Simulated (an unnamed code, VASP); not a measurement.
## CdSnO2 in VASP and in the unnamed code

```
CELL_PARAMETERS angstrom
3.59668 0.00000 0.00000
-1.79834 3.11482 0.00000
0.00000 0.00000 6.25483
ATOMIC_POSITIONS crystal
Cd 0.33333 0.66667 0.31102
Sn 0.66667 0.33333 0.84145
O 0.33333 0.66667 0.67530
O 0.00000 0.00000 0.18848
```

Alike in both runs: functional PBE; k mesh 4 × 4 × 3; occupations gaussian, width 0.15 eV; no spin polarisation.

The unnamed code relaxed the structure, and its values are those at the end. VASP's run is a single point on that final structure, the one shown.

|  | VASP | unnamed code |
| --- | --- | --- |
| version | VASP 6.6.1 | unnamed code |
| potentials or method | VASP PAW PBE potentials, release 64 (Cd_sv_GW, Sn_d, O), cutoff 700 eV | scalar-relativistic, plane waves, PAW |
| valence electrons in the cell | 46 | 46 |

The unnamed code gave:

| Quantity | Value |
| --- | --- |
| gap on the k mesh at the Fermi level (eV) | 0.59 |
| least direct gap on the mesh (eV) | 1.22 |
| pressure (GPa) | -0.2 |
| rms of the force components (eV/Å) | 0.011 |

Q: Which values does VASP return?

A: gap on the k mesh at the Fermi level (eV): 0.58; least direct gap on the mesh (eV): 1.22; pressure (GPa): -0.2; rms of the force components (eV/Å): 0.020.

With one functional, cell and mesh, what is left measures potentials, basis and numerics.

The k mesh is coarse, so the values compare programs but aren't converged.

Time and hardware:

- unnamed code: 40 s of wall time on 1 thread of an Intel Xeon Platinum 8259CL (Skylake/Cascade Lake), started by `dft run input.yaml --threads 1 --pin off --max-ram 2560MiB --backend cpu --events-out ev --progress --plain --runs-dir out`.

Each run was timed once on a host shared with other jobs, which can slow it. The unnamed code's time covers its whole relaxation, of 11 steps. The unnamed code was a development build. These times show the scale of the cost.
